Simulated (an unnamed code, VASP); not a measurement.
## Two plane-wave programs on CS2

The input INCAR:

```
PREC = Accurate
ENCUT = 600
EDIFF = 1E-7
ISMEAR = -1
SIGMA = 0.05
LREAL = False
LASPH = True
NELM = 60
ALGO = Normal
ISIF = 3
LWAVE = False
LCHARG = False
GGA = PS
IVDW = 12
IBRION = 2
NSW = 60
EDIFFG = -0.01
```

File KPOINTS:

```
regular mesh
0
Gamma
  6 6 3
```

The input POSCAR:

```
CS2
1.0
    3.6457880000     -2.9943140000      0.0000000000
    3.6457880000      2.9943140000      0.0000000000
    0.0000000000      0.0000000000      9.8512570000
S C
4 2
Direct
    0.1815210000      0.8184790000      0.8868670000
    0.3184790000      0.6815210000      0.3868670000
    0.6815210000      0.3184790000      0.6131330000
    0.8184790000      0.1815210000      0.1131330000
    0.5000000000      0.5000000000      0.5000000000
    0.0000000000      0.0000000000      0.0000000000
```

Contents of input.yaml:

```yaml
crystal:
  lattice:
    - [3.645788, -2.994314, 0.0]
    - [3.645788, 2.994314, 0.0]
    - [0.0, 0.0, 9.851257]
  atoms:
    - { symbol: S, position: [0.181521, 0.818479, 0.886867] }
    - { symbol: S, position: [0.318479, 0.681521, 0.386867] }
    - { symbol: S, position: [0.681521, 0.318479, 0.613133] }
    - { symbol: S, position: [0.818479, 0.181521, 0.113133] }
    - { symbol: C, position: [0.5, 0.5, 0.5] }
    - { symbol: C, position: [0.0, 0.0, 0.0] }
hamiltonian:
  xc: pbesol
  pseudopotentials: { kind: paw }
  dispersion: d3bj
kpoints:
  mp_grid: { grid: [6, 6, 3] }
scf:
  occupations: { method: fermi_dirac, width: 0.05 }
output:
  forces: true
  stress: true
  eigenvalues: true
  write_density: true
  write_potential: true
  elf: true
  volumetric_format: npy
relax:
  f_tol: 0.01
  max_steps: 40
  cell: { stress_tol: 0.05 }
```

Alike in both runs: task relaxation of cell and atoms; functional PBEsol; dispersion D3(BJ); k mesh 6 × 6 × 3; occupations fermi-dirac, width 0.05 eV; no spin polarisation.

```csv
,VASP,unnamed code
version,VASP 6.6.1,unnamed code
potentials or method,"VASP PAW PBE potentials, release 64 (S, C)",unnamed-code PAW
plane-wave cutoff (eV),600,420
valence electrons in the cell,32,32
```

|  | VASP | unnamed code | unnamed code less VASP |
| --- | --- | --- | --- |
| gap on the k mesh at the Fermi level, each at its own relaxed structure (eV) | 2.48 | 2.47 | -0.012 |
| relaxed volume (Å³/atom) | 22.60 | 22.71 | +0.111 |
| relaxed length of the cell vector where the two differ most in proportion (Å) | 8.820 | 8.987 | +0.1673 |

VASP's potentials were made for PBE, not for PBEsol.

Noted on VASP's run: the volume moved by over 15 %. Noted on the unnamed code's run: the volume moved by over 15 %; odd divisions of the mesh miss points on the zone boundary, where band edges often lie, so the gap on the mesh can be too wide; the plane-wave basis is chosen anew once the cell has moved, so the energies of steps on either side of that aren't comparable.

Cost of the runs:

- unnamed code: 84 s of wall time on 1 thread of an Intel Xeon at 2.3 GHz, started by `dft run input.yaml --threads 1 --pin off --max-ram 3584MiB --backend cpu --events-out ev --progress --plain --runs-dir out`.

Each run was timed once on a host shared with other jobs, which can slow it. The unnamed code's time covers its whole relaxation, of 17 steps. The unnamed code was a development build.
